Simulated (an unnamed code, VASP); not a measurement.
## CsBr: VASP beside the unnamed code

The input INCAR:

```
ALGO = Normal
EDIFF = 1E-6
ENCUT = 500
GGA = PE
GGA_COMPAT = F
ISIF = 2
ISMEAR = 0
LASPH = T
LCHARG = F
LREAL = F
LWAVE = F
NBANDS = 15
NELM = 120
PREC = Accurate
SIGMA = 0.02
```

Contents of KPOINTS:

```
k-points
0
Gamma
  6 6 6
```

File POSCAR:

```
CsBr
1.0
    4.4327716099      0.0000000000      0.0000000000
    0.0000000000      4.4327716099      0.0000000000
    0.0000000000      0.0000000000      4.4327716099
Cs Br
1 1
Direct
    0.0000000000      0.0000000000      0.0000000000
    0.5000000000      0.5000000000      0.5000000000
```

Input for the unnamed code:

```yaml
crystal:
  lattice:
    - [4.4327716099, 0.0, 0.0]
    - [0.0, 4.4327716099, 0.0]
    - [0.0, 0.0, 4.4327716099]
  atoms:
    - { symbol: Cs, position: [0.0, 0.0, 0.0] }
    - { symbol: Br, position: [0.5, 0.5, 0.5] }
basis:
  ecutwfc: 420
kpoints:
  mp_grid: { grid: [6, 6, 6] }
hamiltonian:
  xc: pbe
scf:
  occupations: { method: gaussian, width: 0.02 }
output:
  forces: true
  stress: true
  eigenvalues: true
  write_density: true
  write_potential: true
  elf: true
  volumetric_format: npy
```

Alike in both runs: task single point; functional PBE; k mesh 6 × 6 × 6; occupations gaussian, width 0.02 eV; no spin polarisation.

```csv
,VASP,unnamed code
version,VASP 6.6.1,unnamed code
potentials or method,"VASP PAW PBE potentials, release 64 (Cs_sv, Br), cutoff 500 eV","scalar-relativistic, plane waves, PAW"
valence electrons in the cell,16,16
```

```csv
,VASP,unnamed code,unnamed code less VASP
gap on the k mesh at the Fermi level (eV),4.14,4.15,+0.010
least direct gap on the mesh (eV),4.17,4.18,+0.008
pressure (GPa),-0.3,-0.3,-0.03
```

With one functional, cell and mesh, what is left measures potentials, basis and numerics.

Spin-orbit coupling is off throughout.

Time and hardware:

|  | VASP | unnamed code |
| --- | --- | --- |
| wall time | not given | 1.9 s |
| run on | 1 core | 1 thread |
| processor | Intel Xeon 6975P-C (Granite Rapids) | Arm Neoverse V1 |
| launch command | `mpirun -np 1 vasp_std > vasp.out` | `dft run input.yaml --threads 1 --pin off --max-ram 2560MiB --backend cpu --events-out ev --progress --plain --runs-dir out` |

Each time is that of a single run on a shared host, so it is rough. A time includes anything else that the run computed. The unnamed code was a development build.
